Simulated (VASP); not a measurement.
Ga3Ir2:

```xyz
5
Lattice="4.5070 0.0000 0.0000 0.0000 4.5070 0.0000 0.0000 0.0000 4.5070" Properties=species:S:1:pos:R:3 pbc="T T T"
Ga    2.2535    0.0000    0.0000
Ga    0.0000    2.2535    0.0000
Ga    0.0000    0.0000    2.2535
Ir    0.0000    0.0000    0.0000
Ir    2.2535    2.2535    2.2535
```

The cell was generated, and may not be a known phase.

- Program: VASP 6.6.1
- Task: relaxation of cell and atoms
- Functional: PBE
- Potentials or basis: VASP PAW PBE potentials, release 64 (Ga_d, Ir)
- Cutoff: 600 eV
- k mesh: 4 × 4 × 4
- Occupations: gaussian, width 0.1 eV
- Spin: no spin polarisation

At the start: pressure 14.9 GPa; volume 18.31 Å³/atom.

**Question.** Where does the relaxation end?

**Answer.** Over 3 steps the energy falls by 95.6 meV/atom and the volume is 20.65 Å³/atom (+12.8 %); space group Pm-3m (No. 221, to 0.1 Å) before and after.

The path:
| step | energy change (eV) | largest force (eV/Å) | pressure (GPa) | volume (Å³) |
| --- | --- | --- | --- | --- |
| 1 | 0.0000 | 0.0000 | 14.90 | 91.55 |
| 2 | -0.0983 | 0.0000 | -8.37 | 116.01 |
| 3 | -0.4781 | 0.0000 | -0.18 | 103.27 |

Final structure:
```
Ga Ir
1.0
     4.69170    0.00000    0.00000
     0.00000    4.69170    0.00000
     0.00000    0.00000    4.69170
Ga Ir
3 2
Cartesian
  2.3459 0.0000 0.0000
  0.0000 2.3459 0.0000
  0.0000 0.0000 2.3459
  0.0000 0.0000 0.0000
  2.3459 2.3459 2.3459
```

Run time: the PBE cell relaxation behind this (5 atoms in its input) took 3.2 min on one MPI rank of Intel Xeon Platinum 8375C (Ice Lake). Command: `mpirun -np 1 vasp_std > vasp.out`. The host was shared with other jobs, which can slow a run.
